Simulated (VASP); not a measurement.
# Al4FeCo3 in VASP: notebook

Al4FeCo3 is run at these levels: PBE; tasks: single point, relaxation of cell and atoms.

Program: VASP 6.6.1. These are calculated values, not measurements. Logs are shortened: lines on timing, memory, paths and dates and some standing lists are left out, and cuts for length are marked.

## 1. The cell of the first run

Symmetry: Im-3m, No. 229, cubic system. Conventional cell: a = 5.708 Å, b = 5.708 Å, c = 5.708 Å, α = 90.00°, β = 90.00°, γ = 90.00°. Within 3.3 Å of Al (site symmetry -3m) lie 2 Fe at 2.47 Å and 6 Co at 2.47 Å and 6 Al at 2.85 Å. Fe (site symmetry m-3m) has 8 Al at 2.47 Å and 6 Co at 2.85 Å within 3.3 Å. Within 3.3 Å of Co (site symmetry 4/mmm) lie 8 Al at 2.47 Å and 2 Fe at 2.85 Å and 4 Co at 2.85 Å.

## 2. Single point, PBE

File INCAR:

```
SYSTEM = Al4FeCo3
PREC     = Accurate       ! precision mode
ENCUT    = 520            ! plane-wave cutoff, eV
EDIFF    = 1E-6           ! SCF threshold, eV
ISMEAR   = 0              ! smearing method
SIGMA    = 0.2            ! smearing width, eV
LREAL    = .False.        ! projectors in reciprocal space
LASPH    = .True.         ! aspherical terms in the spheres
NELM     = 80             ! most SCF steps
ALGO     = Normal         ! electronic algorithm
ISIF     = 2              ! what is computed and relaxed
LWAVE    = .False.        ! write WAVECAR
LCHARG   = .False.        ! write CHGCAR
GGA      = PE             ! functional
NBANDS   = 34             ! bands
```

File KPOINTS:

```
regular mesh
0
Gamma
  6 6 6
  0 0 0
```

File POSCAR:

```
Al4FeCo3
1.0
   -2.8541906649      2.8541906649      2.8541906649
    2.8541906649     -2.8541906649      2.8541906649
    2.8541906649      2.8541906649     -2.8541906649
Al Fe Co
4 1 3
Direct
    1.0000000000      0.5000000000      0.0000000000
    0.5000000000      0.5000000000      0.5000000000
    1.0000000000      0.0000000000      0.5000000000
    0.5000000000      0.0000000000      0.0000000000
    0.0000000000      0.0000000000      0.0000000000
    0.5000000000      0.0000000000      0.5000000000
    0.5000000000      0.5000000000      0.0000000000
    1.0000000000      0.5000000000      0.5000000000
```

Potentials or basis: VASP PAW PBE potentials, release 64 (Al, Fe, Co).

On the command line:

```
$ cat potpaw_PBE.64/Al/POTCAR potpaw_PBE.64/Fe/POTCAR potpaw_PBE.64/Co/POTCAR > POTCAR
$ mpirun -np 1 vasp_std > vasp.out
```

OUTCAR:

```text
SYSTEM = Al4FeCo3
   PREC = Accurate
   ENCUT = 520
   EDIFF = 1E-6
   ISMEAR = 0
   LREAL = .False.
   LASPH = .True.
   NELM = 80
   ISIF = 2
   GGA = PE

 ion  position               nearest neighbor table
   1  0.000  0.500  0.000-   5 2.47   6 2.47   7 2.47   8 2.47   8 2.47   5 2.47   7 2.47   6 2.47
                             4 2.85   3 2.85   2 2.85   2 2.85   4 2.85   3 2.85
   2  0.500  0.500  0.500-   5 2.47   6 2.47   7 2.47   8 2.47   7 2.47   6 2.47   8 2.47   5 2.47
                             4 2.85   4 2.85   1 2.85   1 2.85   3 2.85   3 2.85
   3  0.000  0.000  0.500-   5 2.47   6 2.47   7 2.47   8 2.47   5 2.47   8 2.47   6 2.47   7 2.47
                             4 2.85   1 2.85   1 2.85   4 2.85   2 2.85   2 2.85
   4  0.500  0.000  0.000-   5 2.47   6 2.47   7 2.47   8 2.47   6 2.47   7 2.47   5 2.47   8 2.47
                             3 2.85   2 2.85   1 2.85   3 2.85   1 2.85   2 2.85
   5  0.000  0.000  0.000-   1 2.47   2 2.47   3 2.47   4 2.47   3 2.47   1 2.47   4 2.47   2 2.47
                             7 2.85   8 2.85   8 2.85   6 2.85   7 2.85   6 2.85
   6  0.500  0.000  0.500-   1 2.47   2 2.47   3 2.47   4 2.47   4 2.47   2 2.47   3 2.47   1 2.47
                             7 2.85   7 2.85   8 2.85   5 2.85   8 2.85   5 2.85
   7  0.500  0.500  0.000-   1 2.47   2 2.47   3 2.47   4 2.47   2 2.47   4 2.47   1 2.47   3 2.47
                             6 2.85   6 2.85   8 2.85   8 2.85   5 2.85   5 2.85
   8  0.000  0.500  0.500-   1 2.47   2 2.47   3 2.47   4 2.47   1 2.47   3 2.47   2 2.47   4 2.47
                             6 2.85   5 2.85   7 2.85   7 2.85   6 2.85   5 2.85

  LATTYP: Found a body centered cubic cell.
 ALAT       =     5.7083813298

  Lattice vectors:

 A1 = (  -2.8541906649,   2.8541906649,   2.8541906649)
 A2 = (   2.8541906649,  -2.8541906649,   2.8541906649)
 A3 = (   2.8541906649,   2.8541906649,  -2.8541906649)

Analysis of symmetry for initial positions (statically):
=====================================================================
 Subroutine PRICEL returns:
 Original cell was already a primitive cell.

 Routine SETGRP: Setting up the symmetry group for a
 body centered cubic supercell.

 Subroutine GETGRP returns: Found 48 space group operations
 (whereof 48 operations were pure point group operations)
 out of a pool of 48 trial point group operations.

The static configuration has the point symmetry O_h .

Analysis of symmetry for dynamics (positions and initial velocities):
=====================================================================
 Subroutine PRICEL returns:
 Original cell was already a primitive cell.

 Routine SETGRP: Setting up the symmetry group for a
 body centered cubic supercell.

 Subroutine GETGRP returns: Found 48 space group operations
 (whereof 48 operations were pure point group operations)
 out of a pool of 48 trial point group operations.

The dynamic configuration has the point symmetry O_h .

 Subroutine INISYM returns: Found 48 space group operations
 (whereof 48 operations are pure point group operations),
 and found     1 'primitive' translations

----------------------------------------------------------------------------------------

                                     Primitive cell

  volume of cell :      93.0056

  direct lattice vectors                    reciprocal lattice vectors
    -2.854190665  2.854190665  2.854190665     0.000000000  0.175181009  0.175181009
     2.854190665 -2.854190665  2.854190665     0.175181009  0.000000000  0.175181009
     2.854190665  2.854190665 -2.854190665     0.175181009  0.175181009  0.000000000

  length of vectors
     4.943603246  4.943603246  4.943603246     0.247743359  0.247743359  0.247743359

  position of ions in fractional coordinates (direct lattice)
     0.000000000  0.500000000  0.000000000
     0.500000000  0.500000000  0.500000000
     0.000000000  0.000000000  0.500000000
     0.500000000  0.000000000  0.000000000
     0.000000000  0.000000000  0.000000000
     0.500000000  0.000000000  0.500000000
     0.500000000  0.500000000  0.000000000
     0.000000000  0.500000000  0.500000000

  ion indices of the primitive-cell ions
   primitive index   ion index
                 1           1
                 2           2
                 3           3
                 4           4
                 5           5
                 6           6
                 7           7
                 8           8

----------------------------------------------------------------------------------------

 KPOINTS: regular mesh

Automatic generation of k-mesh.
 Grid dimensions read from file:
 generate k-points for:    6    6    6

 Generating k-lattice:

  Cartesian coordinates                     Fractional coordinates (reciprocal lattice)
     0.000000000  0.029196835  0.029196835     0.166666667  0.000000000  0.000000000
     0.029196835  0.000000000  0.029196835     0.000000000  0.166666667  0.000000000
     0.029196835  0.029196835  0.000000000     0.000000000  0.000000000  0.166666667

  Length of vectors
     0.041290560  0.041290560  0.041290560

  Shift w.r.t. Gamma in fractional coordinates (k-lattice)
     0.000000000  0.000000000  0.000000000

 Subroutine IBZKPT returns following result:
 ===========================================

 Found     16 irreducible k-points:

 Following reciprocal coordinates:
            Coordinates               Weight
  0.000000  0.000000  0.000000      1.000000
  0.166667  0.000000  0.000000     12.000000
  0.333333  0.000000  0.000000     12.000000
  0.500000  0.000000  0.000000      6.000000
  0.166667  0.166667  0.000000     24.000000
  0.333333  0.166667 -0.000000     48.000000
[... 8 lines left out ...]
  0.500000  0.500000  0.333333     12.000000
  0.500000  0.500000  0.500000      1.000000
   k-points           NKPTS =     16   k-points in BZ     NKDIM =     16   number of bands    NBANDS=     34
   number of dos      NEDOS =    301   number of ions     NIONS =      8
   total plane-waves  NPLWV =  64000
   dimension x,y,z NGX =    40 NGY =   40 NGZ =   40
   dimension x,y,z NGXF=    80 NGYF=   80 NGZF=   80
   ions per type =               4   1   3
   NGX,Y,Z   is equivalent  to a cutoff of  13.45, 13.45, 13.45 a.u.
   NGXF,Y,Z  is equivalent  to a cutoff of  26.90, 26.90, 26.90 a.u.
 SYSTEM =  Al4FeCo3
   PREC   = accura    normal or accurate (medium, high low for compatibility)
   ISTART =      0    job   : 0-new  1-cont  2-samecut
   ICHARG =      2    charge: 1-file 2-atom 10-const
   ISPIN  =      1    spin polarized calculation?
   LNONCOLLINEAR =      F non collinear calculations
   LSORBIT =      F    spin-orbit coupling
   LASPH  =      T    aspherical Exc in radial PAW
   ENCUT  =  520.0 eV  38.22 Ry    6.18 a.u.   9.19  9.19  9.19*2*pi/ulx,y,z
   NELM   =     80;   NELMIN=  2; NELMDL= -5     # of ELM steps
   EDIFF  = 0.1E-05   stopping-criterion for ELM
   LREAL  =      F    real-space projection
   EDIFFG = 0.1E-04   stopping-criterion for IOM
   NSW    =      0    number of steps for IOM
   IBRION =     -1    ionic relax: 0-MD 1-quasi-New 2-CG
   NFREE  =      0    steps in history (QN), initial steepest desc. (CG)
   ISIF   =      2    stress and relaxation
   ISYM   =      2    0-nonsym 1-usesym 2-fastsym
   POTIM  = 0.5000    time-step for ionic-motion
   TEBEG  =    0.0;   TEEND  =   0.0 temperature during run
   PSTRESS=    0.0 pullay stress
   NELECT =      47.0000    total number of electrons
   NUPDOWN=      -1.0000    fix difference up-down
   EMIN   =  10.00;   EMAX   =-10.00  energy-range for DOS
   EFERMI =   0.00;   METHOD = LEGACY
   ISMEAR =     0;   SIGMA  =   0.20  broadening in eV -4-tet -1-fermi 0-gaus
   EFERMI_NEDOS =   21; number of points for ismear=-14 and -15
   IALGO  =     38    algorithm
   IMIX   =      4    mixing-type and parameters
     AMIX     =   0.40;   BMIX     =  1.00
     AMIX_MAG =   1.60;   BMIX_MAG =  1.00
  volume/ion in A,a.u.               =      11.63        78.45
  Fermi-wavevector in a.u.,A,eV,Ry     =   1.303981  2.464166 23.134877  1.700365
  Thomas-Fermi vector in A             =   2.434947
   LORBIT       =      0    0 simple, 1 ext, 2 COOP (PROOUT), +10 PAW based schemes
   GGA     = PE    functional components
   LHFCALC =     F    Hartree Fock is set to
   AEXX    =    0.0000 exact exchange contribution
   IVDW    =     0    specifies the selected vdW correction
   LEPSILON=     F    determine dielectric tensor
   LRPA    =     F    only Hartree local field effects (RPA)
 non-spin polarized calculation
 Gauss-broadening in eV      SIGMA  =   0.20
  energy-cutoff  :      520.00
  volume of cell :       93.01
 maximum number of plane-waves:      2528
 NGX is ok and might be reduce to    40
   NGX = 19   NGY = 19   NGZ = 19

 number of electron      46.9999981 magnetization

 Free energy of the ion-electron system (eV)
  ---------------------------------------------------
  ext. energy  EPLUGINS =         0.00000000
  ---------------------------------------------------
  free energy    TOTEN  =       -48.79605254 eV

  energy without entropy =      -48.74318067  energy(sigma->0) =      -48.76961660

 E-fermi :   9.7021     XC(G=0): -12.2431

 val. band max:        9.6073456800   @ k =  -0.1667   0.1667   0.1667
 cond. band min:       9.7171695900   @ k =   0.5000   0.0000   0.0000
 fundamental gap:      0.1098239100
 Fermi energy:         9.7021004079

 k-point     1 :       0.0000    0.0000    0.0000
  band No.  band energies     occupation
      1      -0.9704      2.00000
      2       4.8046      2.00000
      3       4.8047      2.00000
      4       4.8047      2.00000
      5       6.9937      2.00000
      6       6.9937      2.00000
[... 26 lines left out ...]
     33      13.6536      0.00000
     34      16.0299      0.00000

 k-point     2 :       0.1667    0.0000    0.0000
  band No.  band energies     occupation
      1      -0.7082      2.00000
      2       4.3516      2.00000
      3       4.7253      2.00000
      4       4.7352      2.00000
      5       6.2865      2.00000
      6       6.3761      2.00000
[... 26 lines left out ...]
     33      14.3762      0.00000
     34      14.8412      0.00000

 k-point     3 :       0.3333    0.0000    0.0000
  band No.  band energies     occupation
      1       0.0642      2.00000
      2       2.8689      2.00000
      3       4.5775      2.00000
      4       4.6050      2.00000
      5       5.7391      2.00000
      6       5.7904      2.00000
[... 26 lines left out ...]
     33      14.7405      0.00000
     34      14.8339      0.00000
[... 408 lines left out ...]
 k-point    15 :       0.5000    0.5000    0.3333
  band No.  band energies     occupation
      1       2.2267      2.00000
      2       2.2842      2.00000
      3       3.4436      2.00000
      4       3.7370      2.00000
      5       4.7484      2.00000
      6       4.8192      2.00000
[... 26 lines left out ...]
     33      17.0298      0.00000
     34      17.6054      0.00000

 k-point    16 :       0.5000    0.5000    0.5000
  band No.  band energies     occupation
      1       3.2933      2.00000
      2       3.2933      2.00000
      3       3.2933      2.00000
      4       3.4101      2.00000
      5       3.4101      2.00000
      6       3.6129      2.00000
[... 26 lines left out ...]
     33      15.4933      0.00000
     34      18.4184      0.00000

------------------------ aborting loop because EDIFF is reached ----------------------------------------

  FORCE on cell =-STRESS in cart. coord.  units (eV):
  Direction    XX          YY          ZZ          XY          YZ          ZX
  --------------------------------------------------------------------------------------
  -------------------------------------------------------------------------------------
  Total        0.0097348      0.0097348      0.0097348     -0.0000000     -0.0000000      0.0000000
  in kB        0.1676979      0.1676979      0.1676979     -0.0000000     -0.0000000      0.0000000
  external PRESSURE =       0.1676979 kB  Pullay stress =       0.0000000 kB

 VOLUME and BASIS-vectors are now :
 -----------------------------------------------------------------------------
  energy-cutoff  :      520.00
  volume of cell :       93.01
      direct lattice vectors                 reciprocal lattice vectors
    -2.854190665  2.854190665  2.854190665     0.000000000  0.175181009  0.175181009
     2.854190665 -2.854190665  2.854190665     0.175181009  0.000000000  0.175181009
     2.854190665  2.854190665 -2.854190665     0.175181009  0.175181009  0.000000000

 POSITION                                       TOTAL-FORCE (eV/Angst)
 -----------------------------------------------------------------------------------
      1.42710     -1.42710      1.42710        -0.000000      0.000000     -0.000000
      1.42710      1.42710      1.42710        -0.000000      0.000000     -0.000000
      1.42710      1.42710     -1.42710        -0.000000      0.000000     -0.000000
     -1.42710      1.42710      1.42710        -0.000000      0.000000     -0.000000
      0.00000      0.00000      0.00000        -0.000000      0.000000     -0.000000
      0.00000      2.85419      0.00000        -0.000000      0.000000      0.000000
      0.00000      0.00000      2.85419         0.000000     -0.000000      0.000000
      2.85419      0.00000      0.00000         0.000000     -0.000000      0.000000
 -----------------------------------------------------------------------------------
    total drift:                               -0.000000     -0.000000      0.000000

  FREE ENERGIE OF THE ION-ELECTRON SYSTEM (eV)
  ---------------------------------------------------
  free  energy   TOTEN  =       -48.7960525377 eV

  energy  without entropy=      -48.7431806711  energy(sigma->0) =      -48.76961660
```

Run time: 64 s. Hardware: 1 thread of AMD EPYC 7R13 (Zen 3), shared host; peak memory 0.23 GiB.

What came out:

| Item | Value |
| --- | --- |
| Free energy | -48.7961 eV |
| Pressure | 0.0 GPa |
| Band gap on the k mesh | zero (an odd number of electrons rules out a gap without spin polarisation) |

Levels at points of the mesh, in eV from the Fermi level:
```
           k point  band 21  band 22  band 23  band 24  band 25  band 26  band 27  band 28
(0.00, 0.00, 0.00)    -0.99    -0.29    -0.29    -0.29     0.05     0.36     0.36     2.91
(0.50, 0.00, 0.00)    -0.68    -0.66    -0.30     0.02     0.55     0.98     2.04     2.23
(0.50, 0.50, 0.50)    -0.20     0.19     0.19     0.52     0.90     0.90     2.79     2.79
```

Caveat: the run has no spin polarisation.

## 3. Single point, PBE, collinear spin, ferromagnetic start

File INCAR:

```
ALGO     = Normal         # electronic algorithm
EDIFF    = 1E-6           # SCF threshold, eV
ENCUT    = 520            # plane-wave cutoff, eV
GGA      = PE             # functional
ISIF     = 2              # what is computed and relaxed
ISMEAR   = 0              # smearing method
ISPIN    = 2              # spin polarisation
LASPH    = True           # aspherical terms in the spheres
LCHARG   = True           # write CHGCAR
LELF     = True           # ELF
LMAXMIX  = 4              # l up to which the mixer works
LORBIT   = 11             # projections on sites
LREAL    = False          # projectors in reciprocal space
LVHAR    = True         
LWAVE    = False          # write WAVECAR
MAGMOM   = 0 0 0 0 4 3 3 3 # initial moments
NBANDS   = 38             # bands
NELM     = 150            # most SCF steps
PREC     = Accurate       # precision mode
SIGMA    = 0.1            # smearing width, eV
```

File KPOINTS:

```
k-points
0
Gamma
  4 4 4
```

File POSCAR:

```
Al4FeCo3
1.0
   -2.8539667376      2.8539667376      2.8539667376
    2.8539667376     -2.8539667376      2.8539667376
    2.8539667376      2.8539667376     -2.8539667376
Al Fe Co
4 1 3
Direct
    0.0000000000      0.5000000000      0.0000000000
    0.5000000000      0.5000000000      0.5000000000
    0.0000000000      0.0000000000      0.5000000000
    0.5000000000      0.0000000000      0.0000000000
    0.0000000000      0.0000000000      0.0000000000
    0.5000000000      0.0000000000      0.5000000000
    0.5000000000      0.5000000000      0.0000000000
    0.0000000000      0.5000000000      0.5000000000
```

Potentials or basis: VASP PAW PBE potentials, release 64 (Al, Fe, Co).

On the command line:

```
$ cat potpaw_PBE.64/Al/POTCAR potpaw_PBE.64/Fe/POTCAR potpaw_PBE.64/Co/POTCAR > POTCAR
$ mpirun -np 1 vasp_std > vasp.out
```

It took 1.7 min on 1 thread of AMD EPYC 7R13 (Zen 3), shared host; peak memory 0.27 GiB.

It converged, with:

```
Free energy                                           : -48.8294 eV
Pressure                                              : -0.2 GPa
Net moment                                            : 0.00 μB per cell
Valence electrons inside the program's atomic spheres : Al 0.83; Fe 7.47; Co 8.44
```

Levels at points of the mesh, in eV from the Fermi level:
Spin up:
| k point | band 20 | band 21 | band 22 | band 23 | band 24 | band 25 | band 26 | band 27 |
| --- | --- | --- | --- | --- | --- | --- | --- | --- |
| (0.00, 0.00, 0.00) | -0.95 | -0.95 | -0.24 | -0.24 | -0.24 | 0.09 | 0.41 | 0.41 |
| (0.50, 0.00, 0.00) | -0.82 | -0.63 | -0.60 | -0.25 | 0.07 | 0.59 | 1.04 | 2.10 |
| (0.50, 0.50, 0.50) | -0.15 | -0.15 | 0.23 | 0.23 | 0.57 | 0.95 | 0.95 | 2.84 |
Spin down:
```
           k point  band 19  band 20  band 21  band 22  band 23  band 24  band 25  band 26  band 27  band 28
(0.00, 0.00, 0.00)    -0.95    -0.95    -0.95    -0.24    -0.24    -0.24     0.09     0.41     0.41     2.96
(0.50, 0.00, 0.00)    -0.86    -0.82    -0.63    -0.60    -0.25     0.07     0.59     1.04     2.10     2.28
(0.50, 0.50, 0.50)    -0.15    -0.15    -0.15     0.23     0.23     0.57     0.95     0.95     2.84     2.84
```

Caveat: the k points lie up to 0.39 Å⁻¹ apart; the moments typed at the start vanished in this run.

[end of part 1 of 2]

The gap in the log of VASP goes by the Fermi energy; the results here count the filled bands.